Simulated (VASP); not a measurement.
# Ca (Fm-3m) in VASP: settings compared

The runs below take Ca through single point, with r2SCAN, PBEsol.

Program: VASP 6.6.1. These are calculated values, not measurements. Logs are shortened: lines on timing, memory, paths and dates and some standing lists are left out, and cuts for length are marked.

## 1. The cell of the first run

Symmetry: Fm-3m, No. 225, cubic system. The conventional cell has a = 5.580 Å, b = 5.580 Å, c = 5.580 Å, α = 90.00°, β = 90.00°, γ = 90.00°. Within 5.2 Å of Ca (site symmetry m-3m) lie 12 Ca at 3.95 Å.

## 2. Single point, r2SCAN

Input file POSCAR:

```
Ca
1.0
    0.0000000000      2.7900004710      2.7900004710
    2.7900004710      0.0000000000      2.7900004710
    2.7900004710      2.7900004710      0.0000000000
Ca
1
Direct
    0.0000000000      0.0000000000      0.0000000000
```

Input file INCAR.step1:

```
SYSTEM = Ca
PREC = Accurate
ENCUT = 550
ISMEAR = -4
SIGMA = 0.1
LREAL = .False.
LASPH = .True.
NELM = 120
NBANDS = 11
GGA = PE
ALGO = Normal
EDIFF = 1E-5
LWAVE = .True.
LCHARG = .False.
GGA_COMPAT = .False.
```

Input file INCAR.step2:

```
SYSTEM = Ca
PREC = Accurate
ENCUT = 550
EDIFF = 1E-6
ISMEAR = -4
SIGMA = 0.1
LREAL = .False.
LASPH = .True.
NELM = 120
ALGO = Normal
ISIF = 2
LWAVE = .False.
LCHARG = .False.
METAGGA = R2SCAN
LMIXTAU = .True.
NBANDS = 11
ISTART = 1
GGA_COMPAT = .False.
```

Input file KPOINTS:

```
regular mesh
0
Gamma
  10 10 10
  0 0 0
```

Potentials or basis: VASP PAW PBE potentials, release 64 (Ca_sv).

Command:

```bash
> cat potpaw_PBE.64/Ca_sv/POTCAR > POTCAR
> cp INCAR.step1 INCAR
> mpirun -np 1 vasp_std > vasp.out
> cp INCAR.step2 INCAR
> mpirun -np 1 vasp_std > vasp.out
```

OUTCAR:

```text
SYSTEM = Ca
   PREC = Accurate
   ENCUT = 550
   EDIFF = 1E-6
   ISMEAR = -4
   LREAL = .False.
   LASPH = .True.
   NELM = 120
   ISIF = 2
   METAGGA = R2SCAN
   ISTART = 1

 ion  position               nearest neighbor table
   1  0.000  0.000  0.000-

  LATTYP: Found a face centered cubic cell.
 ALAT       =     5.5800009420

  Lattice vectors:

 A1 = (   0.0000000000,   2.7900004710,   2.7900004710)
 A2 = (   2.7900004710,   0.0000000000,   2.7900004710)
 A3 = (   2.7900004710,   2.7900004710,   0.0000000000)

Analysis of symmetry for initial positions (statically):
=====================================================================
 Subroutine PRICEL returns:
 Original cell was already a primitive cell.

 Routine SETGRP: Setting up the symmetry group for a
 face centered cubic supercell.

 Subroutine GETGRP returns: Found 48 space group operations
 (whereof 48 operations were pure point group operations)
 out of a pool of 48 trial point group operations.

The static configuration has the point symmetry O_h .

Analysis of symmetry for dynamics (positions and initial velocities):
=====================================================================
 Subroutine PRICEL returns:
 Original cell was already a primitive cell.

 Routine SETGRP: Setting up the symmetry group for a
 face centered cubic supercell.

 Subroutine GETGRP returns: Found 48 space group operations
 (whereof 48 operations were pure point group operations)
 out of a pool of 48 trial point group operations.

The dynamic configuration has the point symmetry O_h .

 Subroutine INISYM returns: Found 48 space group operations
 (whereof 48 operations are pure point group operations),
 and found     1 'primitive' translations

----------------------------------------------------------------------------------------

                                     Primitive cell

  volume of cell :      43.4353

  direct lattice vectors                    reciprocal lattice vectors
     0.000000000  2.790000471  2.790000471    -0.179211439  0.179211439  0.179211439
     2.790000471  0.000000000  2.790000471     0.179211439 -0.179211439  0.179211439
     2.790000471  2.790000471  0.000000000     0.179211439  0.179211439 -0.179211439

  length of vectors
     3.945656505  3.945656505  3.945656505     0.310403318  0.310403318  0.310403318

  position of ions in fractional coordinates (direct lattice)
     0.000000000  0.000000000  0.000000000

  ion indices of the primitive-cell ions
   primitive index   ion index
                 1           1

----------------------------------------------------------------------------------------

 KPOINTS: regular mesh

Automatic generation of k-mesh.
 Grid dimensions read from file:
 generate k-points for:   10   10   10

 Generating k-lattice:

  Cartesian coordinates                     Fractional coordinates (reciprocal lattice)
    -0.017921144  0.017921144  0.017921144     0.100000000  0.000000000  0.000000000
     0.017921144 -0.017921144  0.017921144     0.000000000  0.100000000  0.000000000
     0.017921144  0.017921144 -0.017921144     0.000000000  0.000000000  0.100000000

  Length of vectors
     0.031040332  0.031040332  0.031040332

  Shift w.r.t. Gamma in fractional coordinates (k-lattice)
     0.000000000  0.000000000  0.000000000

 TETIRR: Found    148 inequivalent tetrahedra from     6000

 Subroutine IBZKPT returns following result:
 ===========================================

 Found     47 irreducible k-points:

 Following reciprocal coordinates:
            Coordinates               Weight
  0.000000  0.000000  0.000000      1.000000
  0.100000  0.000000  0.000000      8.000000
  0.200000  0.000000  0.000000      8.000000
  0.300000  0.000000  0.000000      8.000000
  0.400000  0.000000  0.000000      8.000000
  0.500000  0.000000  0.000000      4.000000
[... 16 lines left out ...]
  0.300000  0.300000  0.000000      6.000000
  0.400000  0.300000  0.000000     24.000000
 [... further k-points ...]
   k-points           NKPTS =     47   k-points in BZ     NKDIM =     47   number of bands    NBANDS=     11
   number of dos      NEDOS =    301   number of ions     NIONS =      1
   total plane-waves  NPLWV =  27000
   dimension x,y,z NGX =    30 NGY =   30 NGZ =   30
   dimension x,y,z NGXF=    60 NGYF=   60 NGZF=   60
   ions per type =               1
   NGX,Y,Z   is equivalent  to a cutoff of  12.64, 12.64, 12.64 a.u.
   NGXF,Y,Z  is equivalent  to a cutoff of  25.28, 25.28, 25.28 a.u.
 SYSTEM =  Ca
   PREC   = accura    normal or accurate (medium, high low for compatibility)
   ISTART =      1    job   : 0-new  1-cont  2-samecut
   ICHARG =      0    charge: 1-file 2-atom 10-const
   ISPIN  =      1    spin polarized calculation?
   LNONCOLLINEAR =      F non collinear calculations
   LSORBIT =      F    spin-orbit coupling
   LASPH  =      T    aspherical Exc in radial PAW
   ENCUT  =  550.0 eV  40.42 Ry    6.36 a.u.   7.54  7.54  7.54*2*pi/ulx,y,z
   NELM   =    120;   NELMIN=  2; NELMDL=  0     # of ELM steps
   EDIFF  = 0.1E-05   stopping-criterion for ELM
   LREAL  =      F    real-space projection
   EDIFFG = 0.1E-04   stopping-criterion for IOM
   NSW    =      0    number of steps for IOM
   IBRION =     -1    ionic relax: 0-MD 1-quasi-New 2-CG
   NFREE  =      0    steps in history (QN), initial steepest desc. (CG)
   ISIF   =      2    stress and relaxation
   ISYM   =      2    0-nonsym 1-usesym 2-fastsym
   POTIM  = 0.5000    time-step for ionic-motion
   TEBEG  =    0.0;   TEEND  =   0.0 temperature during run
   PSTRESS=    0.0 pullay stress
   NELECT =      10.0000    total number of electrons
   NUPDOWN=      -1.0000    fix difference up-down
   EMIN   =  10.00;   EMAX   =-10.00  energy-range for DOS
   EFERMI =   0.00;   METHOD = LEGACY
   ISMEAR =    -4;   SIGMA  =   0.10  broadening in eV -4-tet -1-fermi 0-gaus
   EFERMI_NEDOS =   21; number of points for ismear=-14 and -15
   IALGO  =     38    algorithm
   IMIX   =      4    mixing-type and parameters
     AMIX     =   0.40;   BMIX     =  1.00
     AMIX_MAG =   1.60;   BMIX_MAG =  1.00
  volume/ion in A,a.u.               =      43.44       293.12
  Fermi-wavevector in a.u.,A,eV,Ry     =   1.003369  1.896092 13.697649  1.006749
  Thomas-Fermi vector in A             =   2.135916
   LORBIT       =      0    0 simple, 1 ext, 2 COOP (PROOUT), +10 PAW based schemes
   METAGGA = R2SCAN    functional components
   LHFCALC =     F    Hartree Fock is set to
   AEXX    =    0.0000 exact exchange contribution
   IVDW    =     0    specifies the selected vdW correction
   LEPSILON=     F    determine dielectric tensor
   LRPA    =     F    only Hartree local field effects (RPA)
 non-spin polarized calculation
 Fermi weights with tetrahedron method witout Bloechl corrections
  energy-cutoff  :      550.00
  volume of cell :       43.44
 maximum number of plane-waves:      1295
   NGX = 15   NGY = 15   NGZ = 15

 number of electron       9.9999997 magnetization

 Free energy of the ion-electron system (eV)
  ---------------------------------------------------
  ext. energy  EPLUGINS =         0.00000000
  ---------------------------------------------------
  free energy    TOTEN  =        -7.01547480 eV

  energy without entropy =       -7.01547480  energy(sigma->0) =       -7.01547480

 E-fermi :   1.8793     XC(G=0):  -8.1221

 val. band max:        2.0090006469   @ k =  -0.3000   0.4000   0.2000
 cond. band min:       1.6817445412   @ k =  -0.4000   0.2000   0.1000
 fundamental gap:     -0.3272561057
 Fermi energy:         1.8793062746

 k-point     1 :       0.0000    0.0000    0.0000
  band No.  band energies     occupation
      1     -41.9423      2.00000
      2     -21.9757      2.00000
      3     -21.9757      2.00000
      4     -21.9757      2.00000
      5      -2.3490      2.00000
      6       4.5652      0.00000
      7       4.5652      0.00000
      8       4.5652      0.00000
      9       5.6540      0.00000
     10       5.6540      0.00000
     11      11.3648      0.00000

 k-point     2 :       0.1000    0.0000    0.0000
  band No.  band energies     occupation
      1     -41.9411      2.00000
      2     -21.9886      2.00000
      3     -21.9774      2.00000
      4     -21.9774      2.00000
      5      -2.1726      2.00000
      6       4.3615      0.00000
      7       4.6282      0.00000
      8       4.6282      0.00000
      9       5.5979      0.00000
     10       5.5979      0.00000
     11      11.5287      0.00000

 k-point     3 :       0.2000    0.0000    0.0000
  band No.  band energies     occupation
      1     -41.9379      2.00000
      2     -22.0220      2.00000
      3     -21.9820      2.00000
      4     -21.9820      2.00000
      5      -1.6591      2.00000
      6       3.8471      0.00000
      7       4.7131      0.00000
      8       4.7131      0.00000
      9       5.5722      0.00000
     10       5.5722      0.00000
     11      10.4314      0.00000

 k-point     4 :       0.3000    0.0000    0.0000
  band No.  band energies     occupation
      1     -41.9340      2.00000
      2     -22.0628      2.00000
      3     -21.9876      2.00000
      4     -21.9876      2.00000
      5      -0.8584      2.00000
      6       3.1570      0.00000
      7       4.6272      0.00000
      8       4.6272      0.00000
      9       5.8195      0.00000
     10       5.8195      0.00000
     11       8.9403      0.00000
[... 239 lines left out ...]
 k-point    22 :      -0.2000    0.2000    0.0000
  band No.  band energies     occupation
      1     -41.9326      2.00000
      2     -22.0564      2.00000
      3     -22.0124      2.00000
      4     -21.9870      2.00000
      5      -0.5940      2.00000
      6       3.2973      0.00000
      7       4.0816      0.00000
      8       5.0019      0.00000
      9       5.2585      0.00000
     10       6.2889      0.00000
     11       9.4162      0.00000

 k-point    23 :       0.3000    0.3000    0.0000
  band No.  band energies     occupation
      1     -41.9313      2.00000
      2     -22.0588      2.00000
      3     -22.0072      2.00000
      4     -22.0072      2.00000
      5      -0.4026      2.00000
      6       3.1928      0.00000
      7       3.9782      0.00000
      8       5.4096      0.00000
      9       5.4096      0.00000
     10       6.0867      0.00000
     11      10.2878      0.00000

 k-point    24 :       0.4000    0.3000    0.0000
  band No.  band energies     occupation
      1     -41.9288      2.00000
      2     -22.0764      2.00000
      3     -22.0168      2.00000
      4     -22.0127      2.00000
      5       0.2864      2.00000
      6       2.9320      0.00000
      7       3.5611      0.00000
      8       5.5188      0.00000
      9       5.8272      0.00000
     10       6.2977      0.00000
     11       8.8977      0.00000

 [... further k-points ...]
[... 5 lines left out ...]
  --------------------------------------------------------------------------------------
  -------------------------------------------------------------------------------------
  Total       -0.0638345     -0.0638345     -0.0638345      0.0000000      0.0000000      0.0000000
  in kB       -2.3546333     -2.3546333     -2.3546333      0.0000000      0.0000000      0.0000000
  external PRESSURE =      -2.3546333 kB  Pullay stress =       0.0000000 kB

 VOLUME and BASIS-vectors are now :
 -----------------------------------------------------------------------------
  energy-cutoff  :      550.00
  volume of cell :       43.44
      direct lattice vectors                 reciprocal lattice vectors
     0.000000000  2.790000471  2.790000471    -0.179211439  0.179211439  0.179211439
     2.790000471  0.000000000  2.790000471     0.179211439 -0.179211439  0.179211439
     2.790000471  2.790000471  0.000000000     0.179211439  0.179211439 -0.179211439

 POSITION                                       TOTAL-FORCE (eV/Angst)
 -----------------------------------------------------------------------------------
      0.00000      0.00000      0.00000         0.000000      0.000000      0.000000
 -----------------------------------------------------------------------------------
    total drift:                               -0.000000     -0.000000      0.000000

  FREE ENERGIE OF THE ION-ELECTRON SYSTEM (eV)
  ---------------------------------------------------
  free  energy   TOTEN  =        -7.0154747993 eV

  energy  without entropy=       -7.0154747993  energy(sigma->0) =       -7.01547480
```

Wall time 83 s (1 thread of Intel Xeon (Emerald Rapids), shared host); peak memory 0.18 GiB.

What came out:

- Free energy: -7.0155 eV
- Pressure: -0.2 GPa
- Band gap on the k mesh: zero (bands 5 and 6 overlap by 0.49 eV)

Caveat: the PAW data sets were made with another functional, which shifts forces and pressure a little; tetrahedron occupations give inexact forces and stress in metals.

## 3. Single point, PBEsol

Input file INCAR:

```
PREC = Accurate ; ENCUT = 500
EDIFF = 1E-6 ; ISMEAR = 0
SIGMA = 0.05 ; LREAL = F
LASPH = T ; NELM = 120
ALGO = Normal ; ISIF = 2
LWAVE = F ; LCHARG = F
GGA = PS ; NBANDS = 11
GGA_COMPAT = F
```

Input file KPOINTS:

```
Automatic mesh
0
Gamma
  10 10 10
```

POSCAR is that of step 2.

Potentials or basis: VASP PAW PBE potentials, release 64 (Ca_sv).

Command:

```bash
> cat potpaw_PBE.64/Ca_sv/POTCAR > POTCAR
> mpirun -np 1 vasp_std > vasp.out
```

It took 42 s on 1 thread of Intel Xeon (Emerald Rapids), shared host; peak memory 0.17 GiB.

Results (log left out):

* Free energy: -2.1262 eV
* Pressure: -1.1 GPa
* Band gap on the k mesh: zero (bands 5 and 6 overlap by 0.30 eV)

Levels at points of the mesh, in eV from the Fermi level:
| k point | band 3 | band 4 | band 5 | band 6 | band 7 | band 8 |
| --- | --- | --- | --- | --- | --- | --- |
| (0.00, 0.00, 0.00) | -22.94 | -22.94 | -4.01 | 2.26 | 2.26 | 2.26 |
| (0.50, 0.00, 0.00) | -22.96 | -22.96 | -1.02 | -0.20 | 2.15 | 2.15 |
| (0.50, 0.50, 0.00) | -22.99 | -22.99 | -0.46 | 0.55 | 0.89 | 3.96 |

Caveat: the PAW data sets were made with another functional, which shifts forces and pressure a little.

The gap in the log of VASP goes by the Fermi energy; the results here count the filled bands.